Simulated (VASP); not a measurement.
# CuO in VASP: notebook

The runs below take CuO through single point, with PBEsol.

All numbers are computed with VASP 6.6.1; they aren't measurements. Logs are shortened: lines on timing, memory, paths and dates and some standing lists are left out, and cuts for length are marked.

## (1) The cell of the first run

The typed cell holds 4 atoms: a = 2.852 Å, b = 2.852 Å, c = 5.085 Å, α = 90.01°, β = 90.01°, γ = 89.81°.

## (2) Single point, PBEsol (10.34 Å³/atom)

INCAR

```
ALGO = Normal
EDIFF = 1E-6
ENCUT = 520
GGA = PS
ISIF = 2
ISMEAR = 0
LASPH = T
LCHARG = T
LELF = T
LREAL = F
LVHAR = T
LWAVE = F
NBANDS = 25
NELM = 100
PREC = Accurate
SIGMA = 0.1
```

KPOINTS

```
k-points
0
Gamma
  16 16 8
```

POSCAR

```
CuO
1.0
    2.0140488309     -2.0134800200      0.1572839955
    2.0140488309      2.0134800200      0.1572839955
   -0.3966912194      0.0000000000      5.0698665313
Cu O
2 2
Direct
    0.0000000000      0.5000000000      0.0000000000
    0.5000000000      0.0000000000      0.5000000000
    0.5000444309      0.4999555691      0.2500000000
    0.4999555691      0.5000444309      0.7500000000
```

Potentials or basis: VASP PAW PBE potentials, release 64 (Cu, O).

On the command line:

```
cat potpaw_PBE.64/Cu/POTCAR potpaw_PBE.64/O/POTCAR > POTCAR
mpirun -np 1 vasp_std > vasp.out
```

OUTCAR:

```text
EDIFF = 1E-6
   ENCUT = 520
   GGA = PS
   ISIF = 2
   ISMEAR = 0
   LASPH = T
   LREAL = F
   NELM = 100
   PREC = Accurate

 ion  position               nearest neighbor table
   1  0.000  0.500  0.000-   3 1.91   4 1.91   4 1.91   3 1.91
   2  0.500  0.000  0.500-   4 1.91   3 1.91   4 1.91   3 1.91
   3  0.500  0.500  0.250-   2 1.91   1 1.91   2 1.91   1 1.91
   4  0.500  0.500  0.750-   1 1.91   2 1.91   2 1.91   1 1.91

  LATTYP: Found a base centered monoclinic cell.
 ALAT       =     4.0403618395
 B/A-ratio  =     0.9966830200
 C/A-ratio  =     1.2586403360
 COS(beta)  =    -0.0001505470

  Lattice vectors:

 A1 = (   2.0140488309,  -2.0134800200,   0.1572839955)
 A2 = (   2.0140488309,   2.0134800200,   0.1572839955)
 A3 = (  -0.3966912194,   0.0000000000,   5.0698665313)

Analysis of symmetry for initial positions (statically):
=====================================================================
 Subroutine PRICEL returns:
 Original cell was already a primitive cell.

 Routine SETGRP: Setting up the symmetry group for a
 base centered monoclinic supercell.

 Subroutine GETGRP returns: Found  4 space group operations
 (whereof  2 operations were pure point group operations)
 out of a pool of  4 trial point group operations.

The static configuration has the point symmetry S_2 .
 The point group associated with its full space group is C_2h.

Analysis of symmetry for dynamics (positions and initial velocities):
=====================================================================
 Subroutine PRICEL returns:
 Original cell was already a primitive cell.

 Routine SETGRP: Setting up the symmetry group for a
 base centered monoclinic supercell.

 Subroutine GETGRP returns: Found  4 space group operations
 (whereof  2 operations were pure point group operations)
 out of a pool of  4 trial point group operations.

The dynamic configuration has the point symmetry S_2 .
 The point group associated with its full space group is C_2h.

 Subroutine INISYM returns: Found  4 space group operations
 (whereof  2 operations are pure point group operations),
 and found     1 'primitive' translations

----------------------------------------------------------------------------------------

[... 92 lines left out ...]
   LSORBIT =      F    spin-orbit coupling
   LASPH  =      T    aspherical Exc in radial PAW
   ENCUT  =  520.0 eV  38.22 Ry    6.18 a.u.   5.30  5.30  9.46*2*pi/ulx,y,z
   NELM   =    100;   NELMIN=  2; NELMDL= -5     # of ELM steps
   EDIFF  = 0.1E-05   stopping-criterion for ELM
   LREAL  =      F    real-space projection
   EDIFFG = 0.1E-04   stopping-criterion for IOM
   NSW    =      0    number of steps for IOM
   IBRION =     -1    ionic relax: 0-MD 1-quasi-New 2-CG
   NFREE  =      0    steps in history (QN), initial steepest desc. (CG)
   ISIF   =      2    stress and relaxation
   ISYM   =      2    0-nonsym 1-usesym 2-fastsym
   POTIM  = 0.5000    time-step for ionic-motion
   TEBEG  =    0.0;   TEEND  =   0.0 temperature during run
   PSTRESS=    0.0 pullay stress
   NELECT =      34.0000    total number of electrons
   NUPDOWN=      -1.0000    fix difference up-down
   EMIN   =  10.00;   EMAX   =-10.00  energy-range for DOS
   EFERMI =   0.00;   METHOD = LEGACY
   ISMEAR =     0;   SIGMA  =   0.10  broadening in eV -4-tet -1-fermi 0-gaus
   EFERMI_NEDOS =   21; number of points for ismear=-14 and -15
   IALGO  =     38    algorithm
   IMIX   =      4    mixing-type and parameters
     AMIX     =   0.40;   BMIX     =  1.00
     AMIX_MAG =   1.60;   BMIX_MAG =  1.00
  volume/ion in A,a.u.               =      10.34        69.80
  Fermi-wavevector in a.u.,A,eV,Ry     =   1.533456  2.897812 31.993925  2.351487
  Thomas-Fermi vector in A             =   2.640521
   LORBIT       =      0    0 simple, 1 ext, 2 COOP (PROOUT), +10 PAW based schemes
   GGA     = PS    functional components
   LHFCALC =     F    Hartree Fock is set to
   AEXX    =    0.0000 exact exchange contribution
   IVDW    =     0    specifies the selected vdW correction
   LEPSILON=     F    determine dielectric tensor
   LRPA    =     F    only Hartree local field effects (RPA)
 non-spin polarized calculation
 Gauss-broadening in eV      SIGMA  =   0.10
  energy-cutoff  :      520.00
  volume of cell :       41.37
 maximum number of plane-waves:      1138
 NGX is ok and might be reduce to    24

 number of electron      33.9999969 magnetization

 Free energy of the ion-electron system (eV)
  ---------------------------------------------------
  ext. energy  EPLUGINS =         0.00000000
  ---------------------------------------------------
  free energy    TOTEN  =       -21.45606438 eV

  energy without entropy =      -21.44399635  energy(sigma->0) =      -21.45003036

 E-fermi :   5.6281     XC(G=0): -11.9838

 val. band max:        5.6081495212   @ k =   0.3750   0.1875   0.5000
 cond. band min:       5.6292243838   @ k =  -0.0625   0.5000   0.2500
 fundamental gap:      0.0210748626
 Fermi energy:         5.6280879352

 k-point     1 :       0.0000    0.0000    0.0000
  band No.  band energies     occupation
      1     -14.7235      2.00000
      2     -13.2536      2.00000
      3      -3.2380      2.00000
      4      -0.2822      2.00000
      5      -0.2751      2.00000
      6       1.4773      2.00000
[... 661 lines left out ...]
     24      20.6160      0.00000
     25      20.7553      0.00000

 [... further k-points ...]

------------------------ aborting loop because EDIFF is reached ----------------------------------------

  FORCE on cell =-STRESS in cart. coord.  units (eV):
  Direction    XX          YY          ZZ          XY          YZ          ZX
  --------------------------------------------------------------------------------------
  -------------------------------------------------------------------------------------
  Total        1.4537309      1.4561933      1.6191907      0.0000000      0.0000000     -0.0128925
  in kB       56.2995764     56.3949364     62.7074439      0.0000000      0.0000000     -0.4992963
  external PRESSURE =      58.4673189 kB  Pullay stress =       0.0000000 kB

 VOLUME and BASIS-vectors are now :
 -----------------------------------------------------------------------------
  energy-cutoff  :      520.00
  volume of cell :       41.37
      direct lattice vectors                 reciprocal lattice vectors
     2.014048831 -2.013480020  0.157283995     0.246748411 -0.248326278  0.019306806
     2.014048831  2.013480020  0.157283995     0.246748411  0.248326278  0.019306806
    -0.396691219  0.000000000  5.069866531    -0.015309900  0.000000000  0.196045930

 POSITION                                       TOTAL-FORCE (eV/Angst)
 -----------------------------------------------------------------------------------
      1.00702      1.00674      0.07864        -0.000000      0.000000      0.000000
      0.80868     -1.00674      2.61358        -0.000000     -0.000000      0.000000
      1.91488     -0.00018      1.42475        -0.000000     -0.000023     -0.000000
      1.71653      0.00018      3.95968         0.000000      0.000023     -0.000000
 -----------------------------------------------------------------------------------
    total drift:                                0.000000     -0.000000     -0.000000

  FREE ENERGIE OF THE ION-ELECTRON SYSTEM (eV)
  ---------------------------------------------------
  free  energy   TOTEN  =       -21.4560643755 eV

  energy  without entropy=      -21.4439963493  energy(sigma->0) =      -21.45003036
```

stdout:

```text
POSCAR found type information on POSCAR CuO
 POSCAR found :  2 types and       4 ions
 scaLAPACK will be used
 -----------------------------------------------------------------------------
|                                                                             |
|                                                                             |
|     You enforced a specific xc type in the INCAR file but a different       |
|     I HOPE YOU KNOW WHAT YOU ARE DOING!                                     |
|                                                                             |
 -----------------------------------------------------------------------------

 LDA part: xc-table for (Slater+PW92), standard interpolation
 POSCAR, INCAR and KPOINTS ok, starting setup
 FFT: planning ... GRIDC
 FFT: planning ... GRID_SOFT
 FFT: planning ... GRID
 WAVECAR not read
 entering main loop
```

Run time: 12 min. Hardware: 1 thread of Intel Xeon 8259CL, shared host; peak memory 0.55 GiB.

Results:

| Property | Result |
| --- | --- |
| Free energy | -21.4561 eV |
| Pressure | 5.8 GPa |
| Band gap on the k mesh | zero (bands 17 and 18 overlap by 1.20 eV) |

Caveat: the cell stands under pressure; the PAW data sets were made with another functional, which shifts forces and pressure a little; semilocal functionals often make such compounds metallic where correlation or magnetic order opens a gap, which also shifts bond lengths. With open d or f shells a metallic result of PBEsol can be an artefact of self-interaction; +U or a hybrid may open a gap.

## (3) Single point, PBEsol

This run uses another cell than the first one, of 10.66 Å³/atom.

INCAR

```
PREC = Accurate ; ENCUT = 520
EDIFF = 1E-7 ; ISMEAR = 0
SIGMA = 0.1 ; LREAL = F
LASPH = T ; NELM = 100
ALGO = Normal ; ISIF = 2
LWAVE = F ; LCHARG = F
GGA = PS ; NBANDS = 25
```

KPOINTS

```
regular mesh
0
Gamma
  16 16 8
```

POSCAR

```
CuO
1.0
    2.0443481111     -2.0423155926      0.1596133301
    2.0443481111      2.0423155926      0.1596133301
   -0.3973134859      0.0000000000      5.0764993259
Cu O
2 2
Direct
    0.0000000000      0.5000000000      0.0000000000
    0.5000000000      0.0000000000      0.5000000000
    0.5000401478      0.4999598522      0.2500000000
    0.4999598522      0.5000401478      0.7500000000
```

Potentials or basis: VASP PAW PBE potentials, release 64 (Cu, O).

On the command line:

```
cat potpaw_PBE.64/Cu/POTCAR potpaw_PBE.64/O/POTCAR > POTCAR
mpirun -np 1 vasp_std > vasp.out
```

Run time: 14 min. Hardware: 1 thread of Intel Xeon 8259CL, shared host; peak memory 0.56 GiB.

It converged, with:

```
Free energy            : -21.4827 eV
Pressure               : 0.8 GPa
Band gap on the k mesh : zero (bands 17 and 18 overlap by 1.21 eV)
```

Stress tensor (GPa, compression positive):
```
 0.60  0.00 -0.03
 0.00  0.65  0.00
-0.03  0.00  1.07
```

Levels at points of the mesh, in eV from the Fermi level:
```
           k point  band 15  band 16  band 17  band 18  band 19  band 20
(0.00, 0.00, 0.00)    -2.41    -2.01     0.68     0.69     1.45     6.00
(0.50, 0.00, 0.00)    -1.66    -1.58     0.22     0.46     3.50     5.94
(0.50, 0.50, 0.00)    -1.66    -1.25    -1.25     1.17     1.87     7.13
(0.00, 0.00, 0.50)    -1.63    -1.63     0.08     0.08     3.51     3.51
(0.50, 0.00, 0.50)    -2.12    -1.91    -0.15     0.69     4.18     5.95
(0.50, 0.50, 0.50)    -1.48    -1.48    -0.53    -0.53     3.81     3.81
```

Caveat: the PAW data sets were made with another functional, which shifts forces and pressure a little; semilocal functionals often make such compounds metallic where correlation or magnetic order opens a gap, which also shifts bond lengths.

The gap in the log of VASP goes by the Fermi energy; the results here count the filled bands.